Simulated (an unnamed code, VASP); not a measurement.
# One calculation of KS7, two programs

The input INCAR:

```
PREC = Accurate
ENCUT = 600
EDIFF = 1E-7
ISMEAR = 0
SIGMA = 0.1
LREAL = F
LASPH = T
NELM = 100
ALGO = Normal
ISIF = 3
LWAVE = F
LCHARG = F
GGA = PE
IBRION = 2
NSW = 90
EDIFFG = -0.04
```

The input KPOINTS:

```
regular mesh
0
Gamma
  4 4 4
```

File POSCAR:

```
KS7
1.0
    0.0000000000      4.5953003900      4.5953003900
    4.5953003900      0.0000000000      4.5953003900
    4.5953003900      4.5953003900      0.0000000000
K S
1 7
Direct
    0.0000000000      0.0000000000      0.0000000000
    0.5000000000      0.0000000000      0.0000000000
    0.0000000000      0.5000000000      0.5000000000
    0.0000000000      0.5000000000      0.0000000000
    0.5000000000      0.0000000000      0.5000000000
    0.0000000000      0.0000000000      0.5000000000
    0.5000000000      0.5000000000      0.0000000000
    0.5000000000      0.5000000000      0.5000000000
```

Input for the unnamed code:

```yaml
crystal:
  lattice:
    - [0.0, 4.59530039, 4.59530039]
    - [4.59530039, 0.0, 4.59530039]
    - [4.59530039, 4.59530039, 0.0]
  atoms:
    - { symbol: K, position: [0.0, 0.0, 0.0] }
    - { symbol: S, position: [0.5, 0.0, 0.0] }
    - { symbol: S, position: [0.0, 0.5, 0.5] }
    - { symbol: S, position: [0.0, 0.5, 0.0] }
    - { symbol: S, position: [0.5, 0.0, 0.5] }
    - { symbol: S, position: [0.0, 0.0, 0.5] }
    - { symbol: S, position: [0.5, 0.5, 0.0] }
    - { symbol: S, position: [0.5, 0.5, 0.5] }
basis:
  ecutwfc: 420
kpoints:
  mp_grid: { grid: [4, 4, 4] }
hamiltonian:
  xc: pbe
scf:
  occupations: { method: gaussian, width: 0.1 }
  lower_state_search: "off"
output:
  forces: true
  stress: true
  eigenvalues: true
relax:
  adjacent_minimum: "off"
  f_tol: 0.04
  max_steps: 70
  cell: { stress_tol: 0.4 }
```

Change from the starting cell: species swapped into the CePd7 type (Fm-3m, No. 225).

Alike in both runs: task relaxation of cell and atoms; functional PBE; k mesh 4 × 4 × 4; occupations gaussian, width 0.1 eV; no spin polarisation.

```csv
,VASP,unnamed code
version,VASP 6.6.1,unnamed code
potentials or method,"VASP PAW PBE potentials, release 64 (K_sv, S), cutoff 600 eV","scalar-relativistic, plane waves, PAW"
valence electrons in the cell,51,51
```

|  | VASP | unnamed code | unnamed code less VASP |
| --- | --- | --- | --- |
| gap on the k mesh at the Fermi level, each at its own relaxed structure (eV) | none | none | - |
| relaxed volume (Å³/atom) | 17.81 | 17.83 | +0.027 |
| relaxed cell length with the largest relative difference (Å) | 5.862 | 5.865 | +0.0029 |

A gap of «none» marks a metal or a gap that the smearing closes.

Noted on VASP's run: the volume moved by over 15 %.

Cost of the runs:

- unnamed code: 12 s of wall time on 1 thread of an Arm Neoverse V2, started by `dft run input.yaml --threads 1 --pin off --max-ram 2048MiB --backend cpu --events-out ev --progress --plain --runs-dir out`.

Each time is that of a single run on a shared host, so it is rough. The unnamed code's time covers its whole relaxation, of 4 steps. The unnamed code was a development build. These times show the scale of the cost.
